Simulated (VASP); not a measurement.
# SnO (C2/m) in VASP: further runs

The runs below take SnO through single point, with PBE+D3(BJ).

Program: VASP 6.6.1. These are calculated values, not measurements. Logs are shortened: lines on timing, memory, paths and dates and some standing lists are left out, and cuts for length are marked.

## Step 1: The cell of the first run

The structure is monoclinic, space group C2/m (No. 12). The conventional cell has a = 5.426 Å, b = 5.426 Å, c = 4.762 Å, α = 90.00°, β = 90.00°, γ = 90.00°. Within 2.9 Å of Sn (site symmetry m) lie 4 O at 2.17 to 2.32 Å. Within 2.9 Å of O (site symmetry 2) lie 4 Sn at 2.17 to 2.32 Å and 4 O at 2.67 to 2.75 Å.

## Step 2: Single point, PBE+D3(BJ) (mode 4 (110.2 1/cm) frozen in, largest displacement +0.150 Å)

File INCAR:

```
ALGO     = Normal         # electronic algorithm
EDIFF    = 1E-7           # SCF threshold, eV
ENCUT    = 520            # plane-wave cutoff, eV
GGA      = PE             # functional
ISIF     = 2              # what is computed and relaxed
ISMEAR   = 0              # smearing method
IVDW     = 12             # dispersion correction
LASPH    = T              # aspherical terms in the spheres
LCHARG   = F              # write CHGCAR
LREAL    = F              # projectors in reciprocal space
LWAVE    = F              # write WAVECAR
NBANDS   = 28             # bands
NELM     = 60             # most SCF steps
PREC     = Accurate       # precision mode
SIGMA    = 0.15           # smearing width, eV
```

File KPOINTS:

```
k-points
0
Gamma
  12 12 10
```

File POSCAR:

```
SnO
1.0
    3.8370963224      0.0000000000      0.0000000000
    0.0000000000      3.8370963224      0.0000000000
    0.0000000000      0.0000000000      4.7621285948
Sn O
2 2
Direct
    0.0276422608      0.5276422608      0.2432422113
    0.4723577392     -0.0276422608      0.7567577887
   -0.0037654053      0.0037654053      0.0000000000
    0.5037654053      0.4962345947      0.0000000000
```

Potentials or basis: VASP PAW PBE potentials, release 64 (Sn_d, O).

Launch:

```console
$ cat potpaw_PBE.64/Sn_d/POTCAR potpaw_PBE.64/O/POTCAR > POTCAR
$ mpirun -np 1 vasp_std > vasp.out
```

OUTCAR:

```text
EDIFF = 1E-7
   ENCUT = 520
   GGA = PE
   ISIF = 2
   ISMEAR = 0
   IVDW = 12
   LASPH = T
   LREAL = F
   NELM = 60
   PREC = Accurate
 IVDW          = 12

 ion  position               nearest neighbor table
   1  0.028  0.528  0.243-   3 2.17   4 2.17   3 2.32   4 2.32   2 3.35   2 3.44   2 3.58   2 3.58
                             2 3.66   2 3.66
   2  0.472  0.972  0.757-   3 2.17   4 2.17   3 2.32   4 2.32   1 3.35   1 3.44   1 3.58   1 3.58
                             1 3.66   1 3.66
   3  0.996  0.004  0.000-   1 2.17   2 2.17   1 2.32   2 2.32
   4  0.504  0.496  0.000-   1 2.17   2 2.17   1 2.32   2 2.32

  LATTYP: Found a simple tetragonal cell.
 ALAT       =     3.8370963224
 C/A-ratio  =     1.2410761145

  Lattice vectors:

 A1 = (   3.8370963224,   0.0000000000,   0.0000000000)
 A2 = (   0.0000000000,   3.8370963224,   0.0000000000)
 A3 = (   0.0000000000,   0.0000000000,   4.7621285948)

Analysis of symmetry for initial positions (statically):
=====================================================================
 Subroutine PRICEL returns:
 Original cell was already a primitive cell.

 Routine SETGRP: Setting up the symmetry group for a
 simple tetragonal supercell.

 Subroutine GETGRP returns: Found  4 space group operations
 (whereof  2 operations were pure point group operations)
 out of a pool of 16 trial point group operations.

The static configuration has the point symmetry C_2 .
 The point group associated with its full space group is C_2h.

Analysis of symmetry for dynamics (positions and initial velocities):
=====================================================================
 Subroutine PRICEL returns:
 Original cell was already a primitive cell.

 Routine SETGRP: Setting up the symmetry group for a
 simple tetragonal supercell.

 Subroutine GETGRP returns: Found  4 space group operations
 (whereof  2 operations were pure point group operations)
 out of a pool of 16 trial point group operations.

The dynamic configuration has the point symmetry C_2 .
 The point group associated with its full space group is C_2h.

 Subroutine INISYM returns: Found  4 space group operations
 (whereof  2 operations are pure point group operations),
 and found     1 'primitive' translations

----------------------------------------------------------------------------------------

[... 95 lines left out ...]
   NELM   =     60;   NELMIN=  2; NELMDL= -5     # of ELM steps
   EDIFF  = 0.1E-06   stopping-criterion for ELM
   LREAL  =      F    real-space projection
   EDIFFG = 0.1E-05   stopping-criterion for IOM
   NSW    =      0    number of steps for IOM
   IBRION =     -1    ionic relax: 0-MD 1-quasi-New 2-CG
   NFREE  =      0    steps in history (QN), initial steepest desc. (CG)
   ISIF   =      2    stress and relaxation
   ISYM   =      2    0-nonsym 1-usesym 2-fastsym
   POTIM  = 0.5000    time-step for ionic-motion
   TEBEG  =    0.0;   TEEND  =   0.0 temperature during run
   PSTRESS=    0.0 pullay stress
   NELECT =      40.0000    total number of electrons
   NUPDOWN=      -1.0000    fix difference up-down
   EMIN   =  10.00;   EMAX   =-10.00  energy-range for DOS
   EFERMI =   0.00;   METHOD = LEGACY
   ISMEAR =     0;   SIGMA  =   0.15  broadening in eV -4-tet -1-fermi 0-gaus
   EFERMI_NEDOS =   21; number of points for ismear=-14 and -15
   IALGO  =     38    algorithm
   IMIX   =      4    mixing-type and parameters
     AMIX     =   0.40;   BMIX     =  1.00
     AMIX_MAG =   1.60;   BMIX_MAG =  1.00
  volume/ion in A,a.u.               =      17.53       118.29
  Fermi-wavevector in a.u.,A,eV,Ry     =   1.357769  2.565812 25.082850  1.843537
  Thomas-Fermi vector in A             =   2.484660
   LORBIT       =      0    0 simple, 1 ext, 2 COOP (PROOUT), +10 PAW based schemes
   GGA     = PE    functional components
   LHFCALC =     F    Hartree Fock is set to
   AEXX    =    0.0000 exact exchange contribution
   IVDW    =    12    specifies the selected vdW correction
   LEPSILON=     F    determine dielectric tensor
   LRPA    =     F    only Hartree local field effects (RPA)
 non-spin polarized calculation
 Gauss-broadening in eV      SIGMA  =   0.15
  energy-cutoff  :      520.00
  volume of cell :       70.11
 maximum number of plane-waves:      1912
 NGX is ok and might be reduce to    30
   NGX = 15   NGY = 15   NGZ = 17

 number of electron      39.9999990 magnetization

 Free energy of the ion-electron system (eV)
  ---------------------------------------------------
  ext. energy  EPLUGINS =         0.00000000
  ---------------------------------------------------
  free energy    TOTEN  =       -22.56641829 eV

  energy without entropy =      -22.56515268  energy(sigma->0) =      -22.56578549

 E-fermi :   7.1856     XC(G=0): -10.2656

 val. band max:        7.1131508430   @ k =   0.5000   0.5000   0.0000
 cond. band min:       7.1903846342   @ k =   0.5000   0.5000   0.0000
 fundamental gap:      0.0772337911
 Fermi energy:         7.1856074541

 k-point     1 :       0.0000    0.0000    0.0000
  band No.  band energies     occupation
      1     -14.8757      2.00000
      2     -14.5138      2.00000
      3     -14.4605      2.00000
      4     -14.4408      2.00000
      5     -14.4139      2.00000
      6     -14.4136      2.00000
[... 733 lines left out ...]
     27      15.2946      0.00000
     28      15.6545      0.00000

 [... further k-points ...]

------------------------ aborting loop because EDIFF is reached ----------------------------------------

 Edisp (eV)   -0.93881

 E8    (eV) :    -0.4074

  FORCE on cell =-STRESS in cart. coord.  units (eV):
  Direction    XX          YY          ZZ          XY          YZ          ZX
  --------------------------------------------------------------------------------------
  -------------------------------------------------------------------------------------
  Total       0.50270     0.50270     0.62616     0.12731    -1.02978    -1.02977
  in kB      11.48716    11.48716    14.30843     2.90926   -23.53134   -23.53120
  external pressure =       12.43 kB  Pullay stress =        0.00 kB

 VOLUME and BASIS-vectors are now :
 -----------------------------------------------------------------------------
  energy-cutoff  :      520.00
  volume of cell :       70.11
      direct lattice vectors                 reciprocal lattice vectors
     3.837096322  0.000000000  0.000000000     0.260613734  0.000000000  0.000000000
     0.000000000  3.837096322  0.000000000     0.000000000  0.260613734  0.000000000
     0.000000000  0.000000000  4.762128595     0.000000000  0.000000000  0.209990129

 POSITION                                       TOTAL-FORCE (eV/Angst)
 -----------------------------------------------------------------------------------
      0.10607      2.02461      1.15835        -0.590429     -0.590429      0.274255
      1.81248      3.73103      3.60378         0.590429      0.590429     -0.274255
      3.82265      0.01445      0.00000        -0.016811      0.016811      0.000000
      1.93300      1.90410      0.00000         0.016811     -0.016811      0.000000
 -----------------------------------------------------------------------------------
    total drift:                                0.000000      0.000000     -0.000000

  FREE ENERGIE OF THE ION-ELECTRON SYSTEM (eV)
  ---------------------------------------------------
  free  energy   TOTEN  =       -23.5052261581 eV

  energy  without entropy=      -23.5039605542  energy(sigma->0) =      -23.50459336
```

stdout:

```text
POSCAR found type information on POSCAR SnO
 POSCAR found :  2 types and       4 ions
 scaLAPACK will be used
 LDA part: xc-table for (Slater+PW92), standard interpolation
 POSCAR, INCAR and KPOINTS ok, starting setup
 FFT: planning ... GRIDC
 FFT: planning ... GRID_SOFT
 FFT: planning ... GRID
 WAVECAR not read
 entering main loop
```

It took 6.9 min on 1 thread of AMD EPYC 9R45 (Zen 5), shared host; peak memory 0.63 GiB.

Results:

```yaml
Free_energy: -23.5052 eV
Pressure: 1.2 GPa
Largest_force: 0.879 eV/Å
Dispersion_energy_per_atom: -0.235 eV
```

Forces in eV/Å, atoms in the order of the input:
```
Sn  -0.590 -0.590  0.274
Sn   0.590  0.590 -0.274
O   -0.017  0.017  0.000
O    0.017 -0.017  0.000
```

Caveat: the cell differs from its parent crystal (mode 4 (110.2 1/cm) frozen in, largest displacement +0.150 Å); spin-orbit coupling is left out, which moves the levels of the heavy elements; pairwise dispersion overbinds metals, which lowers pressure and volume.

## Step 3: Single point, PBE+D3(BJ) (mode 4 (110.2 1/cm) frozen in, largest displacement +0.125 Å)

File INCAR:

```
ALGO = Normal
EDIFF = 1E-6
ENCUT = 520
GGA = PE
ISIF = 2
ISMEAR = 0
IVDW = 12
LASPH = True
LCHARG = False
LREAL = False
LWAVE = False
NBANDS = 28
NELM = 80
PREC = Accurate
SIGMA = 0.15
```

KPOINTS is that of step 2.

File POSCAR:

```
SnO
1.0
    3.8370963224      0.0000000000      0.0000000000
    0.0000000000      3.8370963224      0.0000000000
    0.0000000000      0.0000000000      4.7621285948
Sn O
2 2
Direct
    0.0230352173      0.5230352173      0.2432422113
    0.4769647827     -0.0230352173      0.7567577887
   -0.0031378378      0.0031378378      0.0000000000
    0.5031378378      0.4968621622      0.0000000000
```

Potentials or basis: VASP PAW PBE potentials, release 64 (Sn_d, O).

Launch:

```console
$ cat potpaw_PBE.64/Sn_d/POTCAR potpaw_PBE.64/O/POTCAR > POTCAR
$ mpirun -np 1 vasp_std > vasp.out
```

Run time: 6.2 min. Hardware: 1 thread of AMD EPYC 9R45 (Zen 5), shared host; peak memory 0.63 GiB.

It converged, with:

| Property | Result |
| --- | --- |
| Free energy | -23.5432 eV |
| Pressure | 0.9 GPa |
| Largest force | 0.725 eV/Å |
| Dispersion energy per atom | -0.235 eV |

Forces on the atoms (eV/Å):
```
Sn  -0.489 -0.489  0.216
Sn   0.489  0.489 -0.216
O   -0.012  0.012  0.000
O    0.012 -0.012  0.000
```

Stress tensor (GPa, compression positive):
```
 0.86  0.20 -1.96
 0.20  0.86 -1.96
-1.96 -1.96  1.05
```

Levels at points of the mesh, in eV from the Fermi level:
| k point | band 17 | band 18 | band 19 | band 20 | band 21 | band 22 | band 23 | band 24 |
| --- | --- | --- | --- | --- | --- | --- | --- | --- |
| (0.00, 0.00, 0.00) | -3.47 | -3.16 | -3.13 | -0.11 | 2.00 | 4.45 | 4.48 | 4.53 |
| (0.50, 0.00, 0.00) | -4.83 | -4.71 | -2.99 | -2.56 | 3.11 | 3.20 | 5.57 | 5.83 |
| (0.50, 0.50, 0.00) | -2.52 | -2.50 | -2.08 | -1.92 | -0.08 | -0.03 | 4.39 | 4.47 |
| (0.00, 0.00, 0.50) | -3.18 | -3.16 | -3.08 | -2.20 | 1.54 | 2.78 | 2.84 | 3.48 |
| (0.50, 0.00, 0.50) | -4.79 | -4.69 | -1.91 | -1.64 | 2.56 | 2.59 | 4.87 | 5.52 |
| (0.50, 0.50, 0.50) | -2.84 | -2.81 | -2.52 | -2.50 | 2.25 | 2.26 | 4.04 | 4.15 |

Caveat: the cell differs from its parent crystal (mode 4 (110.2 1/cm) frozen in, largest displacement +0.125 Å); spin-orbit coupling is left out, which moves the levels of the heavy elements; pairwise dispersion overbinds metals, which lowers pressure and volume.
